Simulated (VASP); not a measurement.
# ZnSnN2 (P-4m2) in VASP: notebook

The runs below take ZnSnN2 through single point, with PBE, r2SCAN.

All numbers are computed with VASP 6.6.1; they aren't measurements. Logs are shortened: lines on timing, memory, paths and dates and some standing lists are left out, and cuts for length are marked.

### Step 1. The cell of the first run

Symmetry: P-4m2, No. 115, tetragonal system. The conventional cell has a = 3.481 Å, b = 3.481 Å, c = 9.033 Å, α = 90.00°, β = 90.00°, γ = 90.00°. Zn (site symmetry 2mm) has 4 N at 1.94 to 2.19 Å within 2.6 Å. Within 2.6 Å of N (site symmetry -4m2) lie 4 Zn at 1.94 Å. Within 2.7 Å of N (site symmetry 2mm) lie 2 Sn at 2.01 Å and 2 Zn at 2.19 Å. Within 2.9 Å of N (site symmetry -4m2) lie 4 Sn at 2.18 Å. Within 2.7 Å of Sn (site symmetry 2mm) lie 4 N at 2.01 to 2.18 Å.

### Step 2. Single point, PBE

File INCAR:

```
  ALGO = Normal
  EDIFF = 1E-7
  ENCUT = 520
  GGA = PE
  ISIF = 2
  ISMEAR = -1
  LASPH = T
  LCHARG = F
  LREAL = F
  LWAVE = F
  NBANDS = 46
  NELM = 60
  PREC = Accurate
  SIGMA = 0.02
```

File KPOINTS:

```
k-points
0
Gamma
  8 8 4
```

File POSCAR:

```
ZnSnN2
1.0
    3.4806170429      0.0000000000      0.0000000000
    0.0000000000      3.4806170429      0.0000000000
    0.0000000000      0.0000000000      9.0327848946
Zn N Sn
2 4 2
Direct
    0.5000000000      0.0000000000      0.9044325194
    0.0000000000      0.5000000000      0.0955674806
    0.5000000000      0.5000000000      0.0000000000
    0.0000000000      0.0000000000      0.2432612901
    0.5000000000      0.5000000000      0.5000000000
    0.0000000000      0.0000000000      0.7567387099
    0.5000000000      0.0000000000      0.3552999183
    0.0000000000      0.5000000000      0.6447000817
```

Potentials or basis: VASP PAW PBE potentials, release 64 (Zn, N, Sn_d).

Command:

```sh
$ cat potpaw_PBE.64/Zn/POTCAR potpaw_PBE.64/N/POTCAR potpaw_PBE.64/Sn_d/POTCAR > POTCAR
$ mpirun -np 1 vasp_std > vasp.out
```

OUTCAR:

```text
EDIFF = 1E-7
   ENCUT = 520
   GGA = PE
   ISIF = 2
   ISMEAR = -1
   LASPH = T
   LREAL = F
   NELM = 60
   PREC = Accurate

 ion  position               nearest neighbor table
   1  0.500  0.000  0.904-   3 1.94   3 1.94   6 2.19   6 2.19   2 3.01   2 3.01   2 3.01   2 3.01
                             8 3.40   8 3.40   8 3.40   8 3.40
   2  0.000  0.500  0.096-   3 1.94   3 1.94   4 2.19   4 2.19   1 3.01   1 3.01   1 3.01   1 3.01
                             7 3.40   7 3.40   7 3.40   7 3.40
   3  0.500  0.500  0.000-   1 1.94   2 1.94   1 1.94   2 1.94
   4  0.000  0.000  0.243-   7 2.01   7 2.01   2 2.19   2 2.19
   5  0.500  0.500  0.500-   7 2.18   8 2.18   7 2.18   8 2.18
   6  0.000  0.000  0.757-   8 2.01   8 2.01   1 2.19   1 2.19
   7  0.500  0.000  0.355-   4 2.01   4 2.01   5 2.18   5 2.18   2 3.40   2 3.40   2 3.40   2 3.40
                             8 3.59   8 3.59   8 3.59   8 3.59
   8  0.000  0.500  0.645-   6 2.01   6 2.01   5 2.18   5 2.18   1 3.40   1 3.40   1 3.40   1 3.40
                             7 3.59   7 3.59   7 3.59   7 3.59

  LATTYP: Found a simple tetragonal cell.
 ALAT       =     3.4806170429
 C/A-ratio  =     2.5951676910

  Lattice vectors:

 A1 = (   3.4806170429,   0.0000000000,   0.0000000000)
 A2 = (   0.0000000000,   3.4806170429,   0.0000000000)
 A3 = (   0.0000000000,   0.0000000000,   9.0327848946)

Analysis of symmetry for initial positions (statically):
=====================================================================
 Subroutine PRICEL returns:
 Original cell was already a primitive cell.

 Routine SETGRP: Setting up the symmetry group for a
 simple tetragonal supercell.

 Subroutine GETGRP returns: Found  8 space group operations
 (whereof  8 operations were pure point group operations)
 out of a pool of 16 trial point group operations.

The static configuration has the point symmetry D_2d.

Analysis of symmetry for dynamics (positions and initial velocities):
=====================================================================
 Subroutine PRICEL returns:
 Original cell was already a primitive cell.

 Routine SETGRP: Setting up the symmetry group for a
 simple tetragonal supercell.

 Subroutine GETGRP returns: Found  8 space group operations
 (whereof  8 operations were pure point group operations)
 out of a pool of 16 trial point group operations.

The dynamic configuration has the point symmetry D_2d.

 Subroutine INISYM returns: Found  8 space group operations
 (whereof  8 operations are pure point group operations),
 and found     1 'primitive' translations

----------------------------------------------------------------------------------------

                                     Primitive cell

  volume of cell :     109.4294

  direct lattice vectors                    reciprocal lattice vectors
     3.480617043  0.000000000  0.000000000     0.287305379  0.000000000  0.000000000
     0.000000000  3.480617043  0.000000000     0.000000000  0.287305379  0.000000000
     0.000000000  0.000000000  9.032784895     0.000000000  0.000000000  0.110707828

  length of vectors
     3.480617043  3.480617043  9.032784895     0.287305379  0.287305379  0.110707828

  position of ions in fractional coordinates (direct lattice)
     0.500000000  0.000000000  0.904432519
     0.000000000  0.500000000  0.095567481
     0.500000000  0.500000000  0.000000000
     0.000000000  0.000000000  0.243261290
     0.500000000  0.500000000  0.500000000
     0.000000000  0.000000000  0.756738710
     0.500000000  0.000000000  0.355299918
     0.000000000  0.500000000  0.644700082

  ion indices of the primitive-cell ions
   primitive index   ion index
                 1           1
                 2           2
                 3           3
                 4           4
                 5           5
                 6           6
                 7           7
                 8           8

----------------------------------------------------------------------------------------

 KPOINTS: k-points

Automatic generation of k-mesh.
 Grid dimensions read from file:
 generate k-points for:    8    8    4

 Generating k-lattice:

  Cartesian coordinates                     Fractional coordinates (reciprocal lattice)
     0.035913172  0.000000000  0.000000000     0.125000000  0.000000000  0.000000000
     0.000000000  0.035913172  0.000000000     0.000000000  0.125000000  0.000000000
     0.000000000  0.000000000  0.027676957     0.000000000  0.000000000  0.250000000

  Length of vectors
     0.035913172  0.035913172  0.027676957

  Shift w.r.t. Gamma in fractional coordinates (k-lattice)
     0.000000000  0.000000000  0.000000000

 Subroutine IBZKPT returns following result:
 ===========================================

 Found     45 irreducible k-points:

 Following reciprocal coordinates:
            Coordinates               Weight
  0.000000  0.000000  0.000000      1.000000
  0.125000  0.000000  0.000000      4.000000
  0.250000  0.000000  0.000000      4.000000
  0.375000  0.000000  0.000000      4.000000
  0.500000  0.000000  0.000000      2.000000
  0.125000  0.125000  0.000000      4.000000
[... 16 lines left out ...]
  0.375000  0.125000  0.250000     16.000000
  0.500000  0.125000  0.250000      8.000000
 [... further k-points ...]
   k-points           NKPTS =     45   k-points in BZ     NKDIM =     45   number of bands    NBANDS=     46
   number of dos      NEDOS =    301   number of ions     NIONS =      8
   total plane-waves  NPLWV =  54880
   dimension x,y,z NGX =    28 NGY =   28 NGZ =   70
   dimension x,y,z NGXF=    56 NGYF=   56 NGZF=  140
   ions per type =               2   4   2
   NGX,Y,Z   is equivalent  to a cutoff of  13.37, 13.37, 12.88 a.u.
   NGXF,Y,Z  is equivalent  to a cutoff of  26.75, 26.75, 25.77 a.u.
 SYSTEM =  unknown system
   PREC   = accura    normal or accurate (medium, high low for compatibility)
   ISTART =      0    job   : 0-new  1-cont  2-samecut
   ICHARG =      2    charge: 1-file 2-atom 10-const
   ISPIN  =      1    spin polarized calculation?
   LNONCOLLINEAR =      F non collinear calculations
   LSORBIT =      F    spin-orbit coupling
   LASPH  =      T    aspherical Exc in radial PAW
   ENCUT  =  520.0 eV  38.22 Ry    6.18 a.u.   6.47  6.47 16.79*2*pi/ulx,y,z
   NELM   =     60;   NELMIN=  2; NELMDL= -5     # of ELM steps
   EDIFF  = 0.1E-06   stopping-criterion for ELM
   LREAL  =      F    real-space projection
   EDIFFG = 0.1E-05   stopping-criterion for IOM
   NSW    =      0    number of steps for IOM
   IBRION =     -1    ionic relax: 0-MD 1-quasi-New 2-CG
   NFREE  =      0    steps in history (QN), initial steepest desc. (CG)
   ISIF   =      2    stress and relaxation
   ISYM   =      2    0-nonsym 1-usesym 2-fastsym
   POTIM  = 0.5000    time-step for ionic-motion
   TEBEG  =    0.0;   TEEND  =   0.0 temperature during run
   PSTRESS=    0.0 pullay stress
   NELECT =      72.0000    total number of electrons
   NUPDOWN=      -1.0000    fix difference up-down
   EMIN   =  10.00;   EMAX   =-10.00  energy-range for DOS
   EFERMI =   0.00;   METHOD = LEGACY
   ISMEAR =    -1;   SIGMA  =   0.02  broadening in eV -4-tet -1-fermi 0-gaus
   EFERMI_NEDOS =   21; number of points for ismear=-14 and -15
   IALGO  =     38    algorithm
   IMIX   =      4    mixing-type and parameters
     AMIX     =   0.40;   BMIX     =  1.00
     AMIX_MAG =   1.60;   BMIX_MAG =  1.00
  volume/ion in A,a.u.               =      13.68        92.31
  Fermi-wavevector in a.u.,A,eV,Ry     =   1.423883  2.690749 27.585031  2.027443
  Thomas-Fermi vector in A             =   2.544433
   LORBIT       =      0    0 simple, 1 ext, 2 COOP (PROOUT), +10 PAW based schemes
   GGA     = PE    functional components
   LHFCALC =     F    Hartree Fock is set to
   AEXX    =    0.0000 exact exchange contribution
   IVDW    =     0    specifies the selected vdW correction
   LEPSILON=     F    determine dielectric tensor
   LRPA    =     F    only Hartree local field effects (RPA)
 non-spin polarized calculation
  energy-cutoff  :      520.00
  volume of cell :      109.43
 maximum number of plane-waves:      2978
 NGX is ok and might be reduce to    28

 number of electron      72.0000025 magnetization

 Free energy of the ion-electron system (eV)
  ---------------------------------------------------
  ext. energy  EPLUGINS =         0.00000000
  ---------------------------------------------------
  free energy    TOTEN  =       -41.36073148 eV

  energy without entropy =      -41.35995093  energy(sigma->0) =      -41.36034121

 E-fermi :   5.9287     XC(G=0): -11.0280

 val. band max:        5.8618538390   @ k =   0.5000   0.0000   0.0000
 cond. band min:       6.3010366550   @ k =   0.1250   0.0000   0.0000
 fundamental gap:      0.4391828160
 Fermi energy:         5.9286653708

 k-point     1 :       0.0000    0.0000    0.0000
  band No.  band energies     occupation
      1     -16.4662      2.00000
      2     -16.3817      2.00000
      3     -16.2144      2.00000
      4     -16.2144      2.00000
      5     -16.1721      2.00000
      6     -16.1411      2.00000
[... 38 lines left out ...]
     45      13.2567      0.00000
     46      14.6173      0.00000

 k-point     2 :       0.1250    0.0000    0.0000
  band No.  band energies     occupation
      1     -16.4483      2.00000
      2     -16.3671      2.00000
      3     -16.2303      2.00000
      4     -16.2115      2.00000
      5     -16.1780      2.00000
      6     -16.1515      2.00000
[... 38 lines left out ...]
     45      13.1950      0.00000
     46      13.8877      0.00000

 k-point     3 :       0.2500    0.0000    0.0000
  band No.  band energies     occupation
      1     -16.4095      2.00000
      2     -16.3383      2.00000
      3     -16.2669      2.00000
      4     -16.2113      2.00000
      5     -16.2040      2.00000
      6     -16.1470      2.00000
[... 1018 lines left out ...]
     45      12.7793      0.00000
     46      13.2656      0.00000

 k-point    24 :       0.5000    0.1250    0.2500
  band No.  band energies     occupation
      1     -16.3812      2.00000
      2     -16.3182      2.00000
      3     -16.2922      2.00000
      4     -16.2349      2.00000
      5     -16.1847      2.00000
      6     -16.1592      2.00000
[... 38 lines left out ...]
     45      12.6254      0.00000
     46      13.0442      0.00000

 [... further k-points ...]
[... 5 lines left out ...]
  --------------------------------------------------------------------------------------
  -------------------------------------------------------------------------------------
  Total        3.5320232      3.5320232      3.1866301      0.0000000      0.0000000      0.0000000
  in kB       51.7130296     51.7130296     46.6560624      0.0000000      0.0000000      0.0000000
  external PRESSURE =      50.0273739 kB  Pullay stress =       0.0000000 kB

 VOLUME and BASIS-vectors are now :
 -----------------------------------------------------------------------------
  energy-cutoff  :      520.00
  volume of cell :      109.43
      direct lattice vectors                 reciprocal lattice vectors
     3.480617043  0.000000000  0.000000000     0.287305379  0.000000000  0.000000000
     0.000000000  3.480617043  0.000000000     0.000000000  0.287305379  0.000000000
     0.000000000  0.000000000  9.032784895     0.000000000  0.000000000  0.110707828

 POSITION                                       TOTAL-FORCE (eV/Angst)
 -----------------------------------------------------------------------------------
      1.74031      0.00000      8.16954         0.000000      0.000000     -0.141760
      0.00000      1.74031      0.86324        -0.000000      0.000000      0.141760
      1.74031      1.74031      0.00000        -0.000000      0.000000      0.000000
      0.00000      0.00000      2.19733        -0.000000      0.000000     -0.248991
      1.74031      1.74031      4.51639        -0.000000      0.000000      0.000000
      0.00000      0.00000      6.83546        -0.000000      0.000000      0.248991
      1.74031      0.00000      3.20935        -0.000000      0.000000      0.112129
      0.00000      1.74031      5.82344         0.000000      0.000000     -0.112129
 -----------------------------------------------------------------------------------
    total drift:                                0.000000     -0.000000      0.000000

  FREE ENERGIE OF THE ION-ELECTRON SYSTEM (eV)
  ---------------------------------------------------
  free  energy   TOTEN  =       -41.3607314768 eV

  energy  without entropy=      -41.3599509348  energy(sigma->0) =      -41.36034121
```

It took 3.8 min on 1 thread of Intel Xeon 8481C, shared host; peak memory 0.35 GiB.

What came out:

```
Free energy            : -41.3607 eV
Pressure               : 5.0 GPa
Largest force          : 0.249 eV/Å
Band gap on the k mesh : zero (bands 36 and 37 overlap by 0.09 eV)
```

Forces on the atoms (eV/Å):
```
Zn   0.000  0.000 -0.142
Zn   0.000  0.000  0.142
N    0.000  0.000  0.000
N    0.000  0.000 -0.249
N    0.000  0.000  0.000
N    0.000  0.000  0.249
Sn   0.000  0.000  0.112
Sn   0.000  0.000 -0.112
```

Levels at points of the mesh, in eV from the Fermi level:
| k point | band 34 | band 35 | band 36 | band 37 | band 38 | band 39 |
| --- | --- | --- | --- | --- | --- | --- |
| (0.00, 0.00, 0.00) | -0.70 | -0.21 | -0.16 | -0.16 | 1.17 | 2.16 |
| (0.50, 0.00, 0.00) | -1.18 | -0.32 | -0.07 | 1.34 | 1.57 | 4.08 |
| (0.50, 0.50, 0.00) | -1.71 | -1.71 | -1.71 | 1.46 | 1.87 | 3.79 |
| (0.00, 0.00, 0.50) | -1.63 | -0.22 | -0.22 | 1.01 | 1.06 | 1.66 |
| (0.50, 0.00, 0.50) | -1.27 | -0.61 | -0.07 | 1.56 | 1.84 | 3.98 |
| (0.50, 0.50, 0.50) | -1.90 | -1.78 | -1.78 | 2.10 | 2.40 | 3.67 |

Caveat: the cell stands under pressure; semilocal functionals underestimate gaps, and a narrow one can read as zero; spin-orbit coupling is left out, which moves the levels of the heavy elements.

### Step 3. Single point, r2SCAN

POSCAR is that of step 2.

File INCAR.step1:

```
PREC = Accurate
ENCUT = 520
ISMEAR = -1
SIGMA = 0.02
LREAL = False
LASPH = True
NELM = 100
NBANDS = 46
GGA = PE
ALGO = Normal
EDIFF = 1E-4
LWAVE = True
LCHARG = False
```

File INCAR.step2:

```
PREC = Accurate
ENCUT = 520
EDIFF = 1E-6
ISMEAR = -1
SIGMA = 0.02
LREAL = False
LASPH = True
NELM = 100
ALGO = Normal
ISIF = 2
LWAVE = False
LCHARG = False
METAGGA = R2SCAN
LMIXTAU = True
NBANDS = 46
ISTART = 1
```

File KPOINTS:

```
Automatic mesh
0
Gamma
  8 8 4
```

Potentials or basis: VASP PAW PBE potentials, release 64 (Zn, N, Sn_d).

Command:

```sh
$ cat potpaw_PBE.64/Zn/POTCAR potpaw_PBE.64/N/POTCAR potpaw_PBE.64/Sn_d/POTCAR > POTCAR
$ cp INCAR.step1 INCAR
$ mpirun -np 1 vasp_std > vasp.out
$ cp INCAR.step2 INCAR
$ mpirun -np 1 vasp_std > vasp.out
```

Run time: 11 min. Hardware: 1 thread of Intel Xeon 8481C, shared host; peak memory 0.37 GiB.

It converged, with:

* Free energy: -103.0909 eV
* Pressure: 0.6 GPa
* Largest force: 0.014 eV/Å
* Band gap on the k mesh: zero (bands 36 and 37 overlap by 0.12 eV)

Forces in eV/Å, atoms in the order of the input:
```
Zn   0.000  0.000 -0.006
Zn   0.000  0.000  0.006
N    0.000  0.000  0.000
N    0.000  0.000 -0.014
N    0.000  0.000  0.000
N    0.000  0.000  0.014
Sn   0.000  0.000 -0.008
Sn   0.000  0.000  0.008
```

Stress tensor (GPa, compression positive):
```
0.69 0.00 0.00
0.00 0.69 0.00
0.00 0.00 0.42
```

Levels at points of the mesh, in eV from the Fermi level:
```
           k point  band 34  band 35  band 36  band 37  band 38  band 39
(0.00, 0.00, 0.00)    -0.54    -0.23    -0.18    -0.18     1.37     2.41
(0.50, 0.00, 0.00)    -1.29    -0.36    -0.06     1.58     1.86     4.43
(0.50, 0.50, 0.00)    -1.79    -1.79    -1.78     1.69     2.11     4.15
(0.00, 0.00, 0.50)    -1.76    -0.24    -0.24     1.19     1.23     1.87
(0.50, 0.00, 0.50)    -1.45    -0.63    -0.06     1.78     2.12     4.34
(0.50, 0.50, 0.50)    -1.96    -1.85    -1.85     2.33     2.64     3.96
```

Caveat: semilocal functionals underestimate gaps, and a narrow one can read as zero; the PAW data sets were made with another functional, which shifts forces and pressure a little; spin-orbit coupling is left out, which moves the levels of the heavy elements.

The gap in the log of VASP goes by the Fermi energy; the results here count the filled bands.